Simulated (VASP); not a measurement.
Write the native input for VASP 6.6.1 that does the following.

```
Task                   : single point
Functional             : PBE
Dispersion             : D3(BJ)
Potentials or basis    : VASP PAW PBE potentials, release 64 (Sb, Bi_d)
Cutoff                 : 400 eV
k mesh                 : 9 × 9 × 1
Occupations            : gaussian, width 0.02 eV
Spin                   : no spin polarisation
Dipole correction      : yes
Further INCAR settings : ALGO = Normal; EDIFF = 1e-06; NBANDS = 17; NELMDL = -8
```

The structure of BiSb lies in POSCAR:

```
BiSb
1.0
    3.9480000000      0.0000000000      0.0000000000
   -1.9740000000      3.4190682941      0.0000000000
    0.0000000000      0.0000000000     28.0000000000
Sb Bi
1 1
Direct
    0.3333333333      0.6666666667      0.5130000000
    0.6666666667      0.3333333333      0.4870000000
```

The input as run:

INCAR

```
ALGO = Normal
DIPOL = 0.5 0.5 0.500
EDIFF = 1E-6
ENCUT = 400
GGA = PE
GGA_COMPAT = False
IDIPOL = 3
ISIF = 2
ISMEAR = 0
IVDW = 12
LASPH = True
LCHARG = False
LDIPOL = True
LREAL = False
LWAVE = False
NBANDS = 17
NELM = 120
NELMDL = -8
PREC = Accurate
SIGMA = 0.02
```

KPOINTS

```
k-points
0
Gamma
  9 9 1
```

Potentials or basis: VASP PAW PBE potentials, release 64 (Sb, Bi_d).

The run is started by

```bash
$ cat potpaw_PBE.64/Sb/POTCAR potpaw_PBE.64/Bi_d/POTCAR > POTCAR
$ mpirun -np 1 vasp_std > vasp.out
```

It gave:

```
Largest force              : 8.336 eV/Å
Band gap on the k mesh     : zero (bands 10 and 11 overlap by 0.94 eV)
Dispersion energy per atom : -0.271 eV
```

Caveat: spin-orbit coupling is left out, which moves the levels of the heavy elements.

Wall time 2.5 min on 1 thread of Intel(R) Xeon(R) Processor (Emerald Rapids), on a shared host, peak memory 0.42 GiB.
